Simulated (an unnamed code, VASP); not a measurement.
# InP: VASP beside the unnamed code

```xyz
2
Lattice="0.0000 2.6008 2.9305 2.6008 0.0000 2.9305 2.6008 2.6008 0.0000" Properties=species:S:1:pos:R:3 pbc="T T T"
In    0.0000    0.0000    0.0000
P     3.9012    3.9012    4.3957
```

Change from the starting cell: strain -0.1125 x Voigt [1, 1, 0, 0, 0, 0], atoms carried along.

Alike in both runs: task single point; functional r2SCAN; k mesh 8 × 8 × 8; occupations gaussian, width 0.05 eV; no spin polarisation.

```csv
,VASP,unnamed code
version,VASP 6.6.1,unnamed code
potentials or method,"VASP PAW PBE potentials, release 64 (In_d, P)","scalar-relativistic, plane waves, PAW"
plane-wave cutoff (eV),520,500
valence electrons in the cell,18,18
```

The unnamed code gave:

| Quantity | Value |
| --- | --- |
| gap on the k mesh at the Fermi level (eV) | 0.98 |
| least direct gap on the mesh (eV) | 2.15 |
| pressure (GPa) | 31.1 |
| traceless stress, the component that is largest in VASP (GPa) | -3.02 |

Problem. What did VASP give for the same quantities?

Solution. gap on the k mesh at the Fermi level (eV): 0.98; least direct gap on the mesh (eV): 2.16; pressure (GPa): 30.8; traceless stress, the component that is largest in VASP (GPa): -3.10.

VASP's potentials were made for PBE, not for r2SCAN. Both programs put the cell under a high pressure, so it lies far from rest at this level.

Run times:

- unnamed code: 12 s of wall time on 1 thread of an Arm Neoverse V1, started by `dft run input.yaml --threads 1 --pin off --max-ram 2560MiB --backend cpu --events-out ev --progress --plain --runs-dir out`.

Each run was timed once on a host shared with other jobs, which can slow it. A time includes anything else that the run computed. The unnamed code was a development build.
